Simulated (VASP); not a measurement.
Input of a VASP 6.6.1 run:

Contents of INCAR:

```
SYSTEM = AgI
ALGO = Normal
EDIFF = 1E-6
ENCUT = 500
GGA_COMPAT = .FALSE.
ISIF = 2
ISMEAR = -1
LASPH = .TRUE.
LCHARG = .TRUE.
LELF = .TRUE.
LREAL = .FALSE.
LVHAR = .TRUE.
LWAVE = .FALSE.
NBANDS = 26
NELM = 120
PREC = Accurate
SIGMA = 0.05
```

Contents of KPOINTS:

```
k-points
0
G
  7 7 4
  0 0 0
```

POSCAR

```
AgI
1.0
    4.6504016635      0.0000000000      0.0000000000
   -2.3252008318      4.0273659785      0.0000000000
    0.0000000000      0.0000000000      7.6189587167
I Ag
2 2
Direct
    0.3333333333      0.6666666667      0.5000000000
    0.6666666667      0.3333333333      0.0000000000
    0.3333333333      0.6666666667      0.1300000000
    0.6666666667      0.3333333333      0.6300000000
```

Potentials or basis: VASP PAW LDA potentials, release 64 (I, Ag).

The run is started by

```bash
$ cat potpaw_LDA.64/I/POTCAR potpaw_LDA.64/Ag/POTCAR > POTCAR
$ mpirun -np 1 vasp_std > vasp.out
```

(1) Predict the band gap on the k mesh.

(2) What does it give for the pressure?

(3) What does it give for the largest force?

Answers

(1) 1.12 eV.

(2) -3.4 GPa.

(3) 0.065 eV/Å.

Caveat: the cell stands under tension; spin-orbit coupling is left out, which moves the levels of the heavy elements.

Cost: the LDA single point behind this (4 atoms in its input) took 85 s of wall time on one MPI rank of Intel Xeon 8259CL. The host was shared with other jobs.
